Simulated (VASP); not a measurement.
Crystal: Au.

```
Au
1.0
     0.00000    2.08564    2.08564
     2.08564    0.00000    2.08564
     2.08564    2.08564    0.00000
Au
1
Direct
  0.00000 0.00000 0.00000
```

Base run:

```yaml
Program: VASP 6.6.1
Functional: PBE
Potentials_or_basis: VASP PAW PBE potentials, release 64 (Au)
Cutoff: 500 eV
k_mesh: 15 × 15 × 15
Occupations: fermi-dirac, width 0.03 eV
Spin: no spin polarisation
```

Its results: band gap on the k mesh zero (an odd number of electrons rules out a gap without spin polarisation); pressure -1.6 GPa.

**Question.** After a change of settings the same cell gave: band gap on the k mesh zero (an odd number of electrons rules out a gap without spin polarisation); pressure -4.6 GPa. Which change was it?
A. cutoff from 500 eV to 400 eV; further incar settings from ALGO = Normal; EDIFF = 1e-06; NBANDS = 12 to ALGO = Normal; EDIFF = 1e-08; NBANDS = 12
B. functional from PBE to LDA; potentials or basis from VASP PAW PBE potentials, release 64 (Au) to VASP PAW LDA potentials, release 64 (Au)
C. functional from PBE to r2SCAN; cutoff from 500 eV to 550 eV
D. functional from PBE to PBEsol; cutoff from 500 eV to 400 eV; further incar settings from ALGO = Normal; EDIFF = 1e-06; NBANDS = 12 to ALGO = Normal; EDIFF = 1e-08; NBANDS = 12

**Answer.** C.

Caveats: spin-orbit coupling is left out, which moves the levels of the heavy elements; the cell stands under tension (at least some runs); the PAW data sets were made with another functional, which shifts forces and pressure a little (at least some runs).

Cost: 6 timed runs behind this needed 6.8 to 36 s of wall time each (median 7.3 s), on one MPI rank of Intel Xeon 6975P-C (Granite Rapids). Of these: LDA single point, 6.9 s; PBE single point, 7 s; r2SCAN single point, 31 s. Launch command: `mpirun -np 1 vasp_std > vasp.out`. The times give a sense of scale, and aren't a controlled comparison. The hosts were shared, so the times are rough.
